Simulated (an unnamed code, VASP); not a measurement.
**Two plane-wave programs on CdTeH2**

The input INCAR:

```
ALGO = Normal ; DIPOL = 0.5 0.5 0.258
EDIFF = 1E-6 ; ENCUT = 400
GGA = PE ; GGA_COMPAT = F
IDIPOL = 3 ; ISIF = 2
ISMEAR = 0 ; IVDW = 12
LASPH = T ; LCHARG = T
LDIPOL = T ; LELF = T
LREAL = F ; LVACPOTAV = T
LVHAR = T ; LWAVE = F
NBANDS = 18 ; NELM = 120
NELMDL = -8 ; PREC = Accurate
SIGMA = 0.05
```

Contents of KPOINTS:

```
k-points
0
Gamma
  6 6 1
```

Contents of POSCAR:

```
CdTeH2
1.0
    4.6795477151      0.0000000000      0.0000000000
   -2.3397738575      4.0526071995      0.0000000000
    0.0000000000      0.0000000000     18.5299487853
Cd Te H
1 1 2
Direct
    0.3333333333      0.6666666667      0.2444663414
    0.6666666667      0.3333333333      0.2158667596
   -0.0566918995      0.0566918995      0.2860206926
    0.0566918995     -0.0566918995      0.2860206926
```

Input for the unnamed code:

```yaml
crystal:
  lattice:
    - [4.6795477151, 0.0, 0.0]
    - [-2.3397738575, 4.0526071995, 0.0]
    - [0.0, 0.0, 18.5299487853]
  atoms:
    - { symbol: Cd, position: [0.3333333333, 0.6666666667, 0.2444663414] }
    - { symbol: Te, position: [0.6666666667, 0.3333333333, 0.2158667596] }
    - { symbol: H, position: [-0.0566918995, 0.0566918995, 0.2860206926] }
    - { symbol: H, position: [0.0566918995, -0.0566918995, 0.2860206926] }
basis:
  ecutwfc: 420
kpoints:
  mp_grid: { grid: [6, 6, 1] }
hamiltonian:
  xc: pbe
  pseudopotentials: { kind: paw, paw: { folder: soft_1 } }
  dispersion: d3bj
scf:
  occupations: { method: gaussian, width: 0.05 }
output:
  forces: true
  eigenvalues: true
efield:
  axis: 3
  dipole_correction: true
  ramp_width: 0.04
```

Alike in both runs: task single point; functional PBE; dispersion D3(BJ); k mesh 6 × 6 × 1; occupations gaussian, width 0.05 eV; no spin polarisation.

|  | VASP | unnamed code |
| --- | --- | --- |
| version | VASP 6.6.1 | unnamed code |
| potentials or method | VASP PAW PBE potentials, release 64 (Cd, Te, H), cutoff 400 eV | scalar-relativistic, plane waves, PAW |
| valence electrons in the cell | 20 | 38 |

VASP gave:

| Property | Result |
| --- | --- |
| gap on the k mesh at the Fermi level (eV) | 1.90 |
| least direct gap on the mesh (eV) | 1.90 |
| rms of the force components (eV/Å) | 1.080 |

Task: What did the unnamed code give for the same quantities?

Result: gap on the k mesh at the Fermi level (eV): 1.90; least direct gap on the mesh (eV): 1.90; rms of the force components (eV/Å): 1.094.

Atom by atom the forces differ by 0.015 eV/Å (rms over components). VASP's potentials hold 20 valence electrons a cell and the unnamed code's 38, so a difference there can come from the potentials and not from the codes.

Spin-orbit coupling is off throughout.

Run times:

- unnamed code: 11 s of wall time on 1 thread of an Intel Xeon Platinum 8259CL (Skylake/Cascade Lake), started by `dft run input.yaml --threads 1 --pin off --max-ram 3072MiB --backend cpu --events-out ev --progress --plain --runs-dir out`.

Each time is that of a single run on a host shared with other jobs, which can slow it. A run may also have computed things that aren't shown. The unnamed code was a development build.
